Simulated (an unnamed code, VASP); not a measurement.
# One calculation of Sr, two programs

Contents of POSCAR:

```
Sr
1.0
    4.3100002207      0.0000000000      0.0000000000
   -2.1550001104      3.7325696814      0.0000000000
    0.0000000000      0.0000000000      6.9090000000
Sr
2
Direct
    0.3333333333      0.6666666667      0.2500000000
    0.6666666667      0.3333333333      0.7500000000
```

Contents of INCAR.step1:

```
SYSTEM = Sr
  ALGO = Normal
  EDIFF = 1E-4
  ENCUT = 520
  GGA = PE
  ISMEAR = 0
  LASPH = .True.
  LCHARG = .False.
  LREAL = .False.
  LWAVE = .True.
  NBANDS = 17
  NELM = 100
  PREC = Accurate
  SIGMA = 0.15
```

INCAR.step2

```
SYSTEM = Sr
  ALGO = Normal
  EDIFF = 1E-6
  ENCUT = 520
  ISIF = 2
  ISMEAR = 0
  ISTART = 1
  LASPH = .True.
  LCHARG = .False.
  LMIXTAU = .True.
  LREAL = .False.
  LWAVE = .False.
  METAGGA = R2SCAN
  NBANDS = 17
  NELM = 100
  PREC = Accurate
  SIGMA = 0.15
```

The input KPOINTS:

```
k-points
0
Gamma
  12 12 8
  0 0 0
```

Input for the unnamed code:

```yaml
crystal:
  lattice:
    - [4.3100002207, 0.0, 0.0]
    - [-2.1550001104, 3.7325696814, 0.0]
    - [0.0, 0.0, 6.909]
  atoms:
    - { symbol: Sr, position: [0.3333333333, 0.6666666667, 0.25] }
    - { symbol: Sr, position: [0.6666666667, 0.3333333333, 0.75] }
basis:
  ecutwfc: 500
kpoints:
  mp_grid: { grid: [12, 12, 8] }
hamiltonian:
  xc: r2scan
scf:
  occupations: { method: gaussian, width: 0.15 }
output:
  forces: true
  stress: true
  eigenvalues: true
```

Change from the starting cell: strain -0.0200 x Voigt [0, 0, 1, 0, 0, 0], atoms carried along.

Alike in both runs: task single point; functional r2SCAN; k mesh 12 × 12 × 8; occupations gaussian, width 0.15 eV; no spin polarisation.

```csv
,VASP,unnamed code
version,VASP 6.6.1,unnamed code
potentials or method,"VASP PAW PBE potentials, release 64 (Sr_sv)","scalar-relativistic, plane waves, PAW"
plane-wave cutoff (eV),520,500
valence electrons in the cell,20,20
```

|  | VASP | unnamed code | unnamed code less VASP |
| --- | --- | --- | --- |
| gap on the k mesh at the Fermi level (eV) | none | none | - |
| pressure (GPa) | 0.4 | 0.4 | -0.02 |
| traceless stress, the component that is largest in VASP (GPa) | 0.43 | 0.43 | -0.002 |

VASP's potentials were made for PBE, not for r2SCAN. A gap of «none» marks a metal or a gap that the smearing closes.

How long it took:

|  | unnamed code | VASP |
| --- | --- | --- |
| wall time | 24 s | not given |
| run on | 1 thread | 1 core |
| processor | Arm Neoverse V1 | Intel Xeon Platinum 8488C (Sapphire Rapids) |
| launch command | `dft run input.yaml --threads 1 --pin off --max-ram 2560MiB --backend cpu --events-out ev --progress --plain --runs-dir out` | `mpirun -np 1 vasp_std > vasp.out` |

Each run was timed once on a shared host, so it is rough. A time includes anything else that the run computed. The unnamed code was a development build. These times show the scale of the cost.
